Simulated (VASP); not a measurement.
# Fe (Fmmm) in VASP: settings compared, part 3 of 3

VASP 6.6.1. The steps go on from the part before.

## 4. Single point, PBEsol, collinear spin, zero start

Contents of INCAR:

```
PREC = Accurate
ENCUT = 520
EDIFF = 1E-6
ISMEAR = -1
SIGMA = 0.05
LREAL = False
LASPH = True
NELM = 150
ALGO = Normal
ISIF = 2
LWAVE = False
LCHARG = False
ISPIN = 2
MAGMOM = 0
LORBIT = 11
NUPDOWN = 0.0
LMAXMIX = 4
GGA = PS
NBANDS = 14
```

Contents of KPOINTS:

```
regular mesh
0
Gamma
  11 11 11
```

Contents of POSCAR:

```
Fe
1.0
    0.0000000000      1.9417396906      1.9651051623
    1.4984397099      0.0000000000      1.9651051623
    1.4984397099      1.9417396906      0.0000000000
Fe
1
Direct
    0.0000000000      0.0000000000      0.0000000000
```

Potentials or basis: VASP PAW PBE potentials, release 64 (Fe).

Started as:

```
$ cat potpaw_PBE.64/Fe/POTCAR > POTCAR
$ mpirun -np 1 vasp_std > vasp.out
```

OUTCAR:

```text
PREC = Accurate
   ENCUT = 520
   EDIFF = 1E-6
   ISMEAR = -1
   LREAL = False
   LASPH = True
   NELM = 150
   ISIF = 2
   ISPIN = 2
   LORBIT = 11
   NUPDOWN = 0.0
   GGA = PS

 ion  position               nearest neighbor table
   1  0.000  0.000  0.000-

  LATTYP: Found a face centered orthorhombic cell.
 ALAT       =     2.9968794198
 B/A-ratio  =     1.2958410524
 C/A-ratio  =     1.3114342535

  Lattice vectors:

 A1 = (   0.0000000000,   1.9417396906,   1.9651051623)
 A2 = (   1.4984397099,   0.0000000000,   1.9651051623)
 A3 = (   1.4984397099,   1.9417396906,   0.0000000000)

Analysis of symmetry for initial positions (statically):
=====================================================================
 Subroutine PRICEL returns:
 Original cell was already a primitive cell.

 Routine SETGRP: Setting up the symmetry group for a
 face centered orthorhombic supercell.

 Subroutine GETGRP returns: Found  8 space group operations
 (whereof  8 operations were pure point group operations)
 out of a pool of  8 trial point group operations.

The static configuration has the point symmetry D_2h.

Analysis of symmetry for dynamics (positions and initial velocities):
=====================================================================
 Subroutine PRICEL returns:
 Original cell was already a primitive cell.

 Routine SETGRP: Setting up the symmetry group for a
 face centered orthorhombic supercell.

 Subroutine GETGRP returns: Found  8 space group operations
 (whereof  8 operations were pure point group operations)
 out of a pool of  8 trial point group operations.

The dynamic configuration has the point symmetry D_2h.

Analysis of structural, dynamic, and magnetic symmetry:
=====================================================================
 Subroutine PRICEL returns:
 Original cell was already a primitive cell.

 Routine SETGRP: Setting up the symmetry group for a
 face centered orthorhombic supercell.

 Subroutine GETGRP returns: Found  8 space group operations
[... 166 lines left out ...]
      5       5.3056      0.99826
      6       5.7895      0.03469
      7      29.3380      0.00000
      8      30.8375      0.00000
      9      31.1111      0.00000
     10      35.2030      0.00000
     11      36.1622      0.00000
     12      36.7911      0.00000
     13      37.1465      0.00000
     14      37.2318      0.00000
[... 379 lines left out ...]
      3       3.6074      1.00000
      4       5.2075      0.99976
      5       5.5665      0.75668
      6       6.3549      0.00000
      7      20.6468      0.00000
      8      21.4759      0.00000
      9      28.3766      0.00000
     10      31.8202      0.00000
     11      35.4025      0.00000
     12      38.8160      0.00000
     13      42.0059      0.00000
     14      42.6772      0.00000

 [... further k-points ...]

 spin component 2

 k-point     1 :       0.0000    0.0000    0.0000
  band No.  band energies     occupation
      1      -2.7768      1.00000
      2       3.8760      1.00000
      3       3.9915      1.00000
      4       4.3900      1.00000
      5       5.3056      0.99826
      6       5.7895      0.03470
      7      29.3380      0.00000
      8      30.8375      0.00000
      9      31.1111      0.00000
     10      35.2030      0.00000
     11      36.1623      0.00000
     12      36.7911      0.00000
     13      37.1465      0.00000
     14      37.2318      0.00000
[... 379 lines left out ...]
      3       3.6074      1.00000
      4       5.2075      0.99976
      5       5.5665      0.75669
      6       6.3549      0.00000
      7      20.6468      0.00000
      8      21.4760      0.00000
      9      28.3766      0.00000
     10      31.8202      0.00000
     11      35.4025      0.00000
     12      38.8160      0.00000
     13      42.0059      0.00000
     14      42.6772      0.00000

 [... further k-points ...]

------------------------ aborting loop because EDIFF is reached ----------------------------------------

  FORCE on cell =-STRESS in cart. coord.  units (eV):
  Direction    XX          YY          ZZ          XY          YZ          ZX
  --------------------------------------------------------------------------------------
  -------------------------------------------------------------------------------------
  Total       -0.9993164     -2.5307412     -2.6884945      0.0000000      0.0000000      0.0000000
  in kB     -140.0127287   -354.5783766   -376.6809597      0.0000000      0.0000000      0.0000000
  external PRESSURE =    -290.4240216 kB  Pullay stress =       0.0000000 kB

 VOLUME and BASIS-vectors are now :
 -----------------------------------------------------------------------------
  energy-cutoff  :      520.00
  volume of cell :       11.44
      direct lattice vectors                 reciprocal lattice vectors
     0.000000000  1.941739691  1.965105162    -0.333680426  0.257501045  0.254439309
     1.498439710  0.000000000  1.965105162     0.333680426 -0.257501045  0.254439309
     1.498439710  1.941739691  0.000000000     0.333680426  0.257501045 -0.254439309

 POSITION                                       TOTAL-FORCE (eV/Angst)
 -----------------------------------------------------------------------------------
      0.00000      0.00000      0.00000        -0.000000      0.000000      0.000000
 -----------------------------------------------------------------------------------
    total drift:                                0.000000      0.000000      0.000000

  FREE ENERGIE OF THE ION-ELECTRON SYSTEM (eV)
  ---------------------------------------------------
  free  energy   TOTEN  =        -8.4472785968 eV

  energy  without entropy=       -8.4211875194  energy(sigma->0) =       -8.43423306

 total charge

# of ion       s       p       d       tot
------------------------------------------
    1        0.478   0.523   6.249   7.251

 magnetization (x)

# of ion       s       p       d       tot
------------------------------------------
    1       -0.000   0.000  -0.000  -0.000
```

OSZICAR:

```text
N       E                     dE             d eps       ncg     rms          rms(c)
DAV:   1     0.200821571416E+02    0.20082E+02   -0.40664E+03 13178   0.733E+02
DAV:   2    -0.926852001687E+01   -0.29351E+02   -0.27399E+02 13290   0.128E+02
DAV:   3    -0.101750546757E+02   -0.90653E+00   -0.89590E+00 14612   0.228E+01
DAV:   4    -0.101780320962E+02   -0.29774E-02   -0.29770E-02 14190   0.120E+00
DAV:   5    -0.101780460006E+02   -0.13904E-04   -0.13904E-04 14652   0.837E-02    0.117E+01
DAV:   6    -0.863051320179E+01    0.15475E+01   -0.13603E+01 15432   0.431E+01    0.291E+00
DAV:   7    -0.846621450337E+01    0.16430E+00   -0.10814E+00 14958   0.115E+01    0.807E-01
DAV:   8    -0.845188953595E+01    0.14325E-01   -0.15988E-02 16822   0.933E-01    0.318E-01
DAV:   9    -0.844726451216E+01    0.46250E-02   -0.23035E-03 16480   0.296E-01    0.610E-02
DAV:  10    -0.844727813449E+01   -0.13622E-04   -0.26364E-05 17396   0.314E-02    0.208E-02
DAV:  11    -0.844727859685E+01   -0.46236E-06   -0.11691E-06 11402   0.148E-02
   1 F= -.84472786E+01 E0= -.84342331E+01  d E =-.260911E-01  mag=     0.0000
```

Wall time 29 s (1 thread of Intel Xeon Platinum 8559C (Emerald Rapids), shared host); peak memory 0.17 GiB.

Results:

```
Free energy                                           : -8.4473 eV
Pressure                                              : -29.0 GPa
Net moment                                            : 0.00 μB per cell
Valence electrons inside the program's atomic spheres : Fe 7.25
```

Stress tensor (GPa, compression positive):
```
-14.00   0.00   0.00
  0.00 -35.46   0.00
  0.00   0.00 -37.67
```

Caveat: the stress differs along the axes, from -38 to -14 GPa; the PAW data sets were made with another functional, which shifts forces and pressure a little; the total moment is fixed, so each spin has its own Fermi level.

## 5. Single point, PBEsol, collinear spin, ferromagnetic start

Contents of INCAR:

```
PREC     = Accurate       # precision mode
ENCUT    = 520            # plane-wave cutoff, eV
EDIFF    = 1E-6           # SCF threshold, eV
ISMEAR   = -1             # smearing method
SIGMA    = 0.05           # smearing width, eV
LREAL    = F              # projectors in reciprocal space
LASPH    = T              # aspherical terms in the spheres
NELM     = 150            # most SCF steps
ALGO     = Normal         # electronic algorithm
ISIF     = 2              # what is computed and relaxed
LWAVE    = F              # write WAVECAR
LCHARG   = T              # write CHGCAR
ISPIN    = 2              # spin polarisation
MAGMOM   = 0.8            # initial moments
LORBIT   = 11             # projections on sites
NUPDOWN  = 0.8            # fixed moment
LMAXMIX  = 4              # l up to which the mixer works
GGA      = PS             # functional
LELF     = T              # ELF
LVHAR    = T            
NBANDS   = 14             # bands
```

KPOINTS is that of step 4.

POSCAR is that of step 4.

Started as:

```
$ cat potpaw_PBE.64/Fe/POTCAR > POTCAR
$ mpirun -np 1 vasp_std > vasp.out
```

Run time: 34 s. Hardware: 1 thread of Intel Xeon Platinum 8559C (Emerald Rapids), shared host; peak memory 0.17 GiB.

The run converged. Its results:

```yaml
Free_energy: -8.5619 eV
Pressure: -26.1 GPa
Net_moment: 0.80 μB per cell
Site_moments: Fe +0.81 μB
Valence_electrons_inside_the_program's_atomic_spheres: Fe 7.25
```

Stress tensor (GPa, compression positive):
```
-17.48   0.00   0.00
  0.00 -28.87   0.00
  0.00   0.00 -31.92
```

Caveat: the stress differs along the axes, from -32 to -17 GPa; the PAW data sets were made with another functional, which shifts forces and pressure a little; the total moment is fixed, so each spin has its own Fermi level and the state may be an excited one.

## 6. The runs side by side

| task | level | potentials or basis | spin | fixed moment (μB) | cell | k mesh | cutoff (eV) | smearing | gap on the mesh (eV) | pressure (GPa) | moment (μB) |
| --- | --- | --- | --- | --- | --- | --- | --- | --- | --- | --- | --- |
| relaxation of cell and atoms | BLYP+D3(BJ) | VASP PAW PBE potentials, release 64 (Fe) | collinear, ferromagnetic start | - | relaxed | 13 × 13 × 13 | 600 | fermi-dirac 0.05 eV | none | 0.0 | 2.08 |
| single point | PBE | VASP PAW PBE potentials, release 64 (Fe_sv) | collinear, ferromagnetic start | - | as given | 13 × 13 × 13 | 690 | gaussian 0.014 eV | none | -2.9 | 2.17 |
| single point | PBEsol | VASP PAW PBE potentials, release 64 (Fe) | collinear, zero start | 0.0 | as given | 11 × 11 × 11 | 520 | fermi-dirac 0.05 eV | - | -29.0 | 0.00 |
| single point | PBEsol | VASP PAW PBE potentials, release 64 (Fe) | collinear, ferromagnetic start | 0.8 | as given | 11 × 11 × 11 | 520 | fermi-dirac 0.05 eV | - | -26.1 | 0.80 |

Caveats: the PAW data sets were made with another functional, which shifts forces and pressure a little (at least some runs); the stress differs along the axes, from -8 to 0 GPa (at least some runs); the stress differs along the axes, from -38 to -14 GPa (at least some runs); the total moment is fixed, so each spin has its own Fermi level (at least some runs); the stress differs along the axes, from -32 to -17 GPa (at least some runs); the total moment is fixed, so each spin has its own Fermi level and the state may be an excited one (at least some runs).

Absolute energies hang on the potentials; compare differences alone.
